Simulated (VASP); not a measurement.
A run of VASP 6.6.1 is set up as follows.

The input INCAR:

```
  PREC = Accurate
  ENCUT = 520
  EDIFF = 1E-7
  ISMEAR = -1
  SIGMA = 0.13605693000000002
  LREAL = F
  LASPH = T
  NELM = 60
  ALGO = Normal
  ISIF = 2
  LWAVE = F
  LCHARG = F
  NBANDS = 10
```

File KPOINTS:

```
Automatic mesh
0
Gamma
  17 17 17
```

Contents of POSCAR:

```
Co
1.0
    0.0000000000      1.6899639361      1.6899639361
    1.6899639361      0.0000000000      1.6899639361
    1.6899639361      1.6899639361      0.0000000000
Co
1
Direct
    0.0000000000      0.0000000000      0.0000000000
```

Potentials or basis: VASP PAW LDA potentials, release 64 (Co).

The run is started by

```bash
$ cat potpaw_LDA.64/Co/POTCAR > POTCAR
$ mpirun -np 1 vasp_std > vasp.out
```

Q: What does it give for the pressure?

A: -1.3 GPa.

Caveat: the run has no spin polarisation. Spin polarisation is off, so any magnetic state and its effect on volume and gap are missing.

Time and hardware: the LDA single point behind this took 12 s on one MPI rank of Intel Xeon Platinum 8259CL (Skylake/Cascade Lake). The host was shared with other jobs, which can slow a run.
